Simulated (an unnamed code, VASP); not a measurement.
# One calculation of Ti, two programs

POSCAR

```
Ti
1.0
   -1.8420529496      1.8420529496      1.3023314354
    1.8420529496     -1.8420529496      1.3023314354
    1.8420529496      1.8420529496     -1.3023314354
Ti
1
Direct
    0.0000000000      0.0000000000      0.0000000000
```

Contents of INCAR.step1:

```
SYSTEM = Ti
ALGO     = Normal         ! electronic algorithm
EDIFF    = 1E-4           ! SCF threshold, eV
ENCUT    = 520            ! plane-wave cutoff, eV
GGA      = PE             ! functional
ISMEAR   = 0              ! smearing method
LASPH    = .TRUE.         ! aspherical terms in the spheres
LCHARG   = .FALSE.        ! write CHGCAR
LREAL    = .FALSE.        ! projectors in reciprocal space
LWAVE    = .TRUE.         ! write WAVECAR
NBANDS   = 12             ! bands
NELM     = 100            ! most SCF steps
PREC     = Accurate       ! precision mode
SIGMA    = 0.15           ! smearing width, eV
```

INCAR.step2

```
SYSTEM = Ti
ALGO     = Normal         ! electronic algorithm
EDIFF    = 1E-6           ! SCF threshold, eV
ENCUT    = 520            ! plane-wave cutoff, eV
ISIF     = 2              ! what is computed and relaxed
ISMEAR   = 0              ! smearing method
ISTART   = 1            
LASPH    = .TRUE.         ! aspherical terms in the spheres
LCHARG   = .FALSE.        ! write CHGCAR
LMIXTAU  = .TRUE.       
LREAL    = .FALSE.        ! projectors in reciprocal space
LWAVE    = .FALSE.        ! write WAVECAR
METAGGA  = R2SCAN         ! meta-GGA
NBANDS   = 12             ! bands
NELM     = 100            ! most SCF steps
PREC     = Accurate       ! precision mode
SIGMA    = 0.15           ! smearing width, eV
```

File KPOINTS:

```
k-points
0
G
  22 22 22
  0 0 0
```

Input for the unnamed code:

```yaml
crystal:
  lattice:
    - [-1.8420529496, 1.8420529496, 1.3023314354]
    - [1.8420529496, -1.8420529496, 1.3023314354]
    - [1.8420529496, 1.8420529496, -1.3023314354]
  atoms:
    - { symbol: Ti, position: [0.0, 0.0, 0.0] }
basis:
  ecutwfc: 500
kpoints:
  mp_grid: { grid: [22, 22, 22] }
hamiltonian:
  xc: r2scan
scf:
  occupations: { method: gaussian, width: 0.15 }
output:
  forces: true
  stress: true
  eigenvalues: true
```

Alike in both runs: task single point; functional r2SCAN; k mesh 22 × 22 × 22; occupations gaussian, width 0.15 eV; no spin polarisation.

```csv
,VASP,unnamed code
version,VASP 6.6.1,unnamed code
potentials or method,"VASP PAW PBE potentials, release 64 (Ti_sv)","scalar-relativistic, plane waves, PAW"
plane-wave cutoff (eV),520,500
valence electrons in the cell,12,12
```

```tsv
	VASP	unnamed code	unnamed code less VASP
gap on the k mesh at the Fermi level (eV)	none	none	-
pressure (GPa)	-2.5	-2.9	-0.36
traceless stress, the component that is largest in VASP (GPa)	11.72	11.60	-0.126
```

VASP's potentials were made for PBE, not for r2SCAN. A gap of «none» marks a metal or a gap that the smearing closes. With one functional, cell and mesh, what is left measures potentials, basis and numerics.

Cost of the runs:

|  | unnamed code | VASP |
| --- | --- | --- |
| wall time | 37 s | not given |
| run on | 1 thread | 1 core |
| processor | Intel Xeon at 2.5 GHz (Skylake/Cascade Lake) | Intel Xeon 6975P-C (Granite Rapids) |
| launch command | `dft run input.yaml --threads 1 --pin off --max-ram 2560MiB --backend cpu --events-out ev --progress --plain --runs-dir out` | `mpirun -np 1 vasp_std > vasp.out` |

Each time is that of a single run on a shared host, so it is rough. A time includes anything else that the run computed. The unnamed code was a development build.
